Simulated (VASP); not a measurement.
Nb3Sn, 8 atoms in the cell. It takes space group Pm-3n (No. 223, cubic). Conventional cell: a = 5.221 Å, b = 5.221 Å, c = 5.221 Å, α = 90.00°, β = 90.00°, γ = 90.00°. Within 3.4 Å of Nb (site symmetry -4m2) lie 10 Nb at 2.61 to 3.20 Å and 4 Sn at 2.92 Å. Within 3.8 Å of Sn (site symmetry m-3) lie 12 Nb at 2.92 Å. 

| Property | Result |
| --- | --- |
| Program | VASP 6.6.1 |
| Task | single point |
| Functional | LDA |
| Potentials or basis | VASP PAW LDA potentials, release 64 (Nb_sv, Sn_d) |
| Cutoff | 590 eV |
| k mesh | 8 × 8 × 8 |
| Occupations | gaussian, width 0.1 eV |
| Spin | no spin polarisation |
| Dipole correction | no |
| Second try | not_converged |
| Further INCAR settings | ALGO = All; EDIFF = 1e-06; NBANDS = 63 |

Potentials or basis: VASP PAW LDA potentials, release 64 (Nb_sv, Sn_d).

Launch:

```console
$ cat potpaw_LDA.64/Nb_sv/POTCAR potpaw_LDA.64/Sn_d/POTCAR > POTCAR
$ mpirun -np 4 vasp_std > vasp.out
```

Hardware: 4 MPI ranks on AMD EPYC 9R45 96-Core Processor (Zen 5) (shared host).

Q: How long does it take, and how much memory?

A: Wall time 120 s on 4 MPI ranks on AMD EPYC 9R45 96-Core Processor (Zen 5), with other jobs on the host, peak memory 0.69 GiB a rank. Counts: scf iterations 34, k points 35.
